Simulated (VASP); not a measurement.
# ZnPtC6N6 (Fm-3m) in VASP: single point with PBE

Aim: the single point of ZnPtC6N6 with PBE.

All numbers are computed with VASP 6.6.1; they aren't measurements. Logs are shortened: lines on timing, memory, paths and dates and some standing lists are left out, and cuts for length are marked.

### Step 1. The cell of the first run

The structure is cubic, space group Fm-3m (No. 225). Conventional cell: a = 10.510 Å, b = 10.510 Å, c = 10.510 Å, α = 90.00°, β = 90.00°, γ = 90.00°. Zn (site symmetry m-3m) has 6 N at 2.10 Å within 2.8 Å. Within 2.7 Å of Pt (site symmetry m-3m) lie 6 C at 2.00 Å. Within 1.6 Å of C (site symmetry 4mm) lie 1 N at 1.16 Å. N (site symmetry 4mm) has 1 C at 1.16 Å within 1.6 Å.

### Step 2. Single point, PBE

INCAR

```
SYSTEM = ZnPtC6N6
  ALGO = Normal
  EDIFF = 1E-6
  ENCUT = 700
  GGA = PE
  GGA_COMPAT = .FALSE.
  ISIF = 2
  ISMEAR = -1
  LASPH = .TRUE.
  LCHARG = .FALSE.
  LREAL = .FALSE.
  LWAVE = .FALSE.
  NBANDS = 55
  NELM = 120
  PREC = Accurate
  SIGMA = 0.05
```

KPOINTS

```
k-points
0
G
  6 6 6
  0 0 0
```

POSCAR

```
ZnPtC6N6
1.0
    0.0000000000      5.2552000000      5.2552000000
    5.2552000000      0.0000000000      5.2552000000
    5.2552000000      5.2552000000      0.0000000000
Zn Pt C N
1 1 6 6
Direct
    0.5000000000      0.5000000000      0.5000000000
    0.0000000000      0.0000000000      0.0000000000
    0.1902969163      0.1902969163      0.8097030837
    0.8097030837      0.8097030837      0.1902969163
    0.8097030837      0.1902969163      0.1902969163
    0.1902969163      0.8097030837      0.8097030837
    0.1902969163      0.8097030837      0.1902969163
    0.8097030837      0.1902969163      0.8097030837
    0.3002509526      0.3002509526      0.6997490474
    0.6997490474      0.6997490474      0.3002509526
    0.6997490474      0.3002509526      0.3002509526
    0.3002509526      0.6997490474      0.6997490474
    0.3002509526      0.6997490474      0.3002509526
    0.6997490474      0.3002509526      0.6997490474
```

Potentials or basis: VASP PAW PBE potentials, release 64 (Zn, Pt_sv_GW, C, N).

Run with:

```sh
$ cat potpaw_PBE.64/Zn/POTCAR potpaw_PBE.64/Pt_sv_GW/POTCAR potpaw_PBE.64/C/POTCAR potpaw_PBE.64/N/POTCAR > POTCAR
$ mpirun -np 1 vasp_std > vasp.out
```

OUTCAR:

```text
SYSTEM = ZnPtC6N6
   EDIFF = 1E-6
   ENCUT = 700
   GGA = PE
   ISIF = 2
   ISMEAR = -1
   LASPH = .TRUE.
   LREAL = .FALSE.
   NELM = 120
   PREC = Accurate

 ion  position               nearest neighbor table
   1  0.500  0.500  0.500-   9 2.10  10 2.10  11 2.10  12 2.10  13 2.10  14 2.10
   2  0.000  0.000  0.000-   3 2.00   4 2.00   5 2.00   6 2.00   7 2.00   8 2.00
   3  0.190  0.190  0.810-   9 1.16   2 2.00
   4  0.810  0.810  0.190-  10 1.16   2 2.00
   5  0.810  0.190  0.190-  11 1.16   2 2.00
   6  0.190  0.810  0.810-  12 1.16   2 2.00
   7  0.190  0.810  0.190-  13 1.16   2 2.00
   8  0.810  0.190  0.810-  14 1.16   2 2.00
   9  0.300  0.300  0.700-   3 1.16   1 2.10
  10  0.700  0.700  0.300-   4 1.16   1 2.10
  11  0.700  0.300  0.300-   5 1.16   1 2.10
  12  0.300  0.700  0.700-   6 1.16   1 2.10
  13  0.300  0.700  0.300-   7 1.16   1 2.10
  14  0.700  0.300  0.700-   8 1.16   1 2.10

  LATTYP: Found a face centered cubic cell.
 ALAT       =    10.5104000000

  Lattice vectors:

 A1 = (   0.0000000000,   5.2552000000,   5.2552000000)
 A2 = (   5.2552000000,   0.0000000000,   5.2552000000)
 A3 = (   5.2552000000,   5.2552000000,   0.0000000000)

Analysis of symmetry for initial positions (statically):
=====================================================================
 Subroutine PRICEL returns:
 Original cell was already a primitive cell.

 Routine SETGRP: Setting up the symmetry group for a
 face centered cubic supercell.

 Subroutine GETGRP returns: Found 48 space group operations
 (whereof 48 operations were pure point group operations)
 out of a pool of 48 trial point group operations.

The static configuration has the point symmetry O_h .

Analysis of symmetry for dynamics (positions and initial velocities):
=====================================================================
 Subroutine PRICEL returns:
 Original cell was already a primitive cell.

 Routine SETGRP: Setting up the symmetry group for a
 face centered cubic supercell.

 Subroutine GETGRP returns: Found 48 space group operations
 (whereof 48 operations were pure point group operations)
 out of a pool of 48 trial point group operations.

The dynamic configuration has the point symmetry O_h .

 Subroutine INISYM returns: Found 48 space group operations
 (whereof 48 operations are pure point group operations),
 and found     1 'primitive' translations

[... 120 lines left out ...]
   NELECT =      84.0000    total number of electrons
   NUPDOWN=      -1.0000    fix difference up-down
   EMIN   =  10.00;   EMAX   =-10.00  energy-range for DOS
   EFERMI =   0.00;   METHOD = LEGACY
   ISMEAR =    -1;   SIGMA  =   0.05  broadening in eV -4-tet -1-fermi 0-gaus
   EFERMI_NEDOS =   21; number of points for ismear=-14 and -15
   IALGO  =     38    algorithm
   IMIX   =      4    mixing-type and parameters
     AMIX     =   0.40;   BMIX     =  1.00
     AMIX_MAG =   1.60;   BMIX_MAG =  1.00
  volume/ion in A,a.u.               =      20.73       139.92
  Fermi-wavevector in a.u.,A,eV,Ry     =   1.082851  2.046292 15.953731  1.172566
  Thomas-Fermi vector in A             =   2.218903
   LORBIT       =      0    0 simple, 1 ext, 2 COOP (PROOUT), +10 PAW based schemes
   GGA     = PE    functional components
   LHFCALC =     F    Hartree Fock is set to
   AEXX    =    0.0000 exact exchange contribution
   IVDW    =     0    specifies the selected vdW correction
   LEPSILON=     F    determine dielectric tensor
   LRPA    =     F    only Hartree local field effects (RPA)
 non-spin polarized calculation
  energy-cutoff  :      700.00
  volume of cell :      290.27
 maximum number of plane-waves:     12278
   NGX = 33   NGY = 33   NGZ = 33

 number of electron      84.0000011 magnetization

 Free energy of the ion-electron system (eV)
  ---------------------------------------------------
  ext. energy  EPLUGINS =         0.00000000
  ---------------------------------------------------
  free energy    TOTEN  =      -108.16451979 eV

  energy without entropy =     -108.16451979  energy(sigma->0) =     -108.16451979

 E-fermi :  -1.9433     XC(G=0):  -6.8408

 val. band max:       -3.3015689466   @ k =   0.5000   0.0000   0.0000
 cond. band min:       1.6990152777   @ k =   0.5000   0.5000   0.0000
 fundamental gap:      5.0005842243
 Fermi energy:        -1.9433181377

 k-point     1 :       0.0000    0.0000    0.0000
  band No.  band energies     occupation
      1    -102.6867      2.00000
      2     -56.7350      2.00000
      3     -56.7350      2.00000
      4     -56.7350      2.00000
      5     -19.2076      2.00000
      6     -18.9775      2.00000
[... 901 lines left out ...]
     53       3.8855      0.00000
     54       4.1689      0.00000
 [bands above 54 left out]

------------------------ aborting loop because EDIFF is reached ----------------------------------------

  FORCE on cell =-STRESS in cart. coord.  units (eV):
  Direction    XX          YY          ZZ          XY          YZ          ZX
  --------------------------------------------------------------------------------------
  -------------------------------------------------------------------------------------
  Total        4.9422543      4.9422543      4.9422543      0.0000000      0.0000000     -0.0000000
  in kB       27.2795958     27.2795958     27.2795958      0.0000000      0.0000000     -0.0000000
  external PRESSURE =      27.2795958 kB  Pullay stress =       0.0000000 kB

 VOLUME and BASIS-vectors are now :
 -----------------------------------------------------------------------------
  energy-cutoff  :      700.00
  volume of cell :      290.27
      direct lattice vectors                 reciprocal lattice vectors
     0.000000000  5.255200000  5.255200000    -0.095143858  0.095143858  0.095143858
     5.255200000  0.000000000  5.255200000     0.095143858 -0.095143858  0.095143858
     5.255200000  5.255200000  0.000000000     0.095143858  0.095143858 -0.095143858

 POSITION                                       TOTAL-FORCE (eV/Angst)
 -----------------------------------------------------------------------------------
      5.25520      5.25520      5.25520        -0.000000     -0.000000      0.000000
      0.00000      0.00000      0.00000        -0.000000     -0.000000      0.000000
      5.25520      5.25520      2.00010         0.000000     -0.000000     -0.448478
      5.25520      5.25520      8.51030         0.000000     -0.000000      0.448478
      2.00010      5.25520      5.25520        -0.448478     -0.000000      0.000000
      8.51030      5.25520      5.25520         0.448478     -0.000000      0.000000
      5.25520      2.00010      5.25520         0.000000     -0.448478      0.000000
      5.25520      8.51030      5.25520         0.000000      0.448478      0.000000
      5.25520      5.25520      3.15576         0.000000     -0.000000      0.410350
      5.25520      5.25520      7.35464         0.000000     -0.000000     -0.410350
      3.15576      5.25520      5.25520         0.410350     -0.000000      0.000000
      7.35464      5.25520      5.25520        -0.410350     -0.000000      0.000000
      5.25520      3.15576      5.25520         0.000000      0.410350      0.000000
      5.25520      7.35464      5.25520         0.000000     -0.410350      0.000000
 -----------------------------------------------------------------------------------
    total drift:                                0.000000      0.000000     -0.000000

  FREE ENERGIE OF THE ION-ELECTRON SYSTEM (eV)
  ---------------------------------------------------
  free  energy   TOTEN  =      -108.1645197898 eV

  energy  without entropy=     -108.1645197898  energy(sigma->0) =     -108.16451979
```

Wall time 17 min (1 thread of Intel Xeon Platinum 8259CL at 2.50GHz (Skylake/Cascade Lake), shared host); peak memory 0.82 GiB.

What came out:

```
Free energy            : -108.1645 eV
Pressure               : 2.7 GPa
Largest force          : 0.448 eV/Å
Band gap on the k mesh : 5.00 eV (least direct gap 5.16 eV)
```

Forces in eV/Å, atoms in the order of the input:
```
Zn   0.000  0.000  0.000
Pt   0.000  0.000  0.000
C    0.000  0.000 -0.448
C    0.000  0.000  0.448
C   -0.448  0.000  0.000
C    0.448  0.000  0.000
C    0.000 -0.448  0.000
C    0.000  0.448  0.000
N    0.000  0.000  0.410
N    0.000  0.000 -0.410
N    0.410  0.000  0.000
N   -0.410  0.000  0.000
N    0.000  0.410  0.000
N    0.000 -0.410  0.000
```

Caveat: spin-orbit coupling is left out, which moves the levels of the heavy elements. A k mesh can miss the band edges.
